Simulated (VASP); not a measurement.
Crystal: TaN.

```
CELL_PARAMETERS angstrom
2.65823 -4.44796 0.00000
2.65823 4.44796 0.00000
0.00000 0.00000 2.86850
ATOMIC_POSITIONS crystal
Ta 0.00000 0.00000 0.00000
Ta 0.70893 0.29107 0.50000
Ta 0.29107 0.70893 0.50000
N 0.50000 0.50000 0.00000
N 0.00000 0.50000 0.00000
N 0.50000 0.00000 0.00000
```

```yaml
Program: VASP 6.6.1
Task: relaxation of cell and atoms
Functional: PBE
Potentials_or_basis: VASP PAW PBE potentials, release 64 (Ta_pv, N)
Cutoff: 600 eV
k_mesh: 4 × 4 × 6
Occupations: gaussian, width 0.1 eV
Spin: no spin polarisation
```

At the start: pressure 32.8 GPa; volume 11.31 Å³/atom.

Q: How do energy, volume and symmetry change on relaxing?

A: Over 13 steps the energy falls by 586.7 meV/atom and the volume is 11.73 Å³/atom (+3.8 %); space group Cmmm (No. 65, to 0.1 Å) before, P6/mmm (No. 191, to 0.1 Å).

Step by step:
```csv
step,energy change (eV),largest force (eV/Å),pressure (GPa),volume (Å³)
1,0.0000,7.5212,32.76,67.83
2,1.2915,0.4020,-45.44,92.69
3,-1.9517,3.4867,-18.97,77.07
4,-1.9638,3.7222,-16.42,76.36
5,-3.2522,1.1859,2.31,70.10
6,-3.3069,0.0716,-2.29,70.99
7,-3.4469,0.4317,4.25,69.49
8,-3.4542,0.5869,6.55,69.03
9,-3.5111,0.5290,0.62,70.32
10,-3.5112,0.5266,0.40,70.37
11,-3.5198,0.1364,-0.23,70.49
12,-3.5202,0.0344,-0.38,70.52
13,-3.5204,0.0075,0.20,70.39
```

Final structure:
```yaml
crystal:
  lattice:
    - [2.64183, -4.56693, 0.00000]
    - [2.64183, 4.56693, 0.00000]
    - [0.00000, 0.00000, 2.91707]
  atoms:
    - { symbol: Ta, position: [0.00000, 0.00000, 0.00000] }
    - { symbol: Ta, position: [0.66677, 0.33323, 0.50000] }
    - { symbol: Ta, position: [0.33323, 0.66677, 0.50000] }
    - { symbol: N, position: [0.50000, 0.50000, 0.00000] }
    - { symbol: N, position: [0.00000, 0.50000, 0.00000] }
    - { symbol: N, position: [0.50000, 0.00000, 0.00000] }
```

Caveat: the k points lie up to 0.36 Å⁻¹ apart in the final cell, too coarse for converged energies and pressures of a metal.

Timing: the PBE cell relaxation behind this (6 atoms in its input) took 21 min of wall time on one MPI rank of Intel Xeon 8259CL. Launch command: `mpirun -np 1 vasp_std > vasp.out`. The host was shared, so the time is rough.
